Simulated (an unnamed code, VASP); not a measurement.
## Two plane-wave programs on Zr2BAs3

The input INCAR:

```
PREC = Accurate
ENCUT = 520
EDIFF = 1E-7
ISMEAR = 0
SIGMA = 0.1
LREAL = F
LASPH = T
NELM = 150
ALGO = Normal
ISIF = 2
LWAVE = F
LCHARG = F
ISPIN = 2
MAGMOM = 1 1 0 0 0 0
LORBIT = 11
LMAXMIX = 4
GGA = PE
IVDW = 12
NBANDS = 34
```

Contents of KPOINTS:

```
regular mesh
0
Gamma
  6 6 2
```

Contents of POSCAR:

```
Zr2BAs3
1.0
    3.3994721700      0.0000000000      0.0000000000
   -1.6997360850      2.9440292587      0.0000000000
    0.0000000000      0.0000000000     11.0024583637
Zr B As
2 1 3
Direct
    0.3333333333      0.6666666667      0.1487311267
    0.3333333333      0.6666666667      0.8100502368
    0.0000000000      0.0000000000      0.3023622048
    0.0000000000      0.0000000000      0.9746692670
    0.3333333333      0.6666666667      0.3890735634
    0.6666666667      0.3333333333      0.6354234413
```

Input for the unnamed code:

```yaml
crystal:
  lattice:
    - [3.39947217, 0.0, 0.0]
    - [-1.699736085, 2.9440292587, 0.0]
    - [0.0, 0.0, 11.0024583637]
  atoms:
    - { symbol: Zr, position: [0.3333333333, 0.6666666667, 0.1487311267], spin: 1.0 }
    - { symbol: Zr, position: [0.3333333333, 0.6666666667, 0.8100502368], spin: 1.0 }
    - { symbol: B, position: [0.0, 0.0, 0.3023622048] }
    - { symbol: As, position: [0.0, 0.0, 0.974669267] }
    - { symbol: As, position: [0.3333333333, 0.6666666667, 0.3890735634] }
    - { symbol: As, position: [0.6666666667, 0.3333333333, 0.6354234413] }
basis:
  ecutwfc: 420
kpoints:
  mp_grid: { grid: [6, 6, 2] }
hamiltonian:
  xc: pbe
  dispersion: d3bj
scf:
  occupations: { method: gaussian, width: 0.1 }
  lower_state_search: "off"
output:
  forces: true
  stress: true
  eigenvalues: true
  populations: true
magnetization:
  spin_polarized: true
```

Alike in both runs: task single point; functional PBE; dispersion D3(BJ); k mesh 6 × 6 × 2; occupations gaussian, width 0.1 eV; collinear spin.

|  | VASP | unnamed code |
| --- | --- | --- |
| version | VASP 6.6.1 | unnamed code |
| potentials or method | VASP PAW PBE potentials, release 64 (Zr_sv, B, As) | scalar-relativistic, plane waves, PAW |
| plane-wave cutoff (eV) | 520 | 420 |
| valence electrons in the cell | 42 | 72 |

|  | VASP | unnamed code | unnamed code less VASP |
| --- | --- | --- | --- |
| gap on the k mesh at the Fermi level (eV) | none | none | - |
| pressure (GPa) | 0.3 | 0.1 | -0.22 |
| traceless stress, the component that is largest in VASP (GPa) | 0.52 | 0.44 | -0.071 |
| rms of the force components (eV/Å) | 0.035 | 0.036 | +0.0007 |
| net moment per atom (μB) | 0.13 | 0.13 | -0.001 |
| size of the moment on the site where the two differ most (μB) | 0.32 | 0.25 | -0.074 |

Site moments also hang on the region over which each program counts them. Atom by atom the forces differ by 0.016 eV/Å (rms over components). A gap of «none» marks a metal or a gap that the smearing closes. VASP's potentials hold 42 valence electrons a cell and the unnamed code's 72, so a difference there can come from the potentials and not from the codes.

How long it took:

- unnamed code: 46 s of wall time on 1 thread of an Arm Neoverse N1, started by `dft run input.yaml --threads 1 --pin off --max-ram 2560MiB --backend cpu --events-out ev --progress --plain --runs-dir out`.

Each time is that of a single run on a host shared with other jobs, which can slow it. A time includes anything else that the run computed. The unnamed code was a development build.
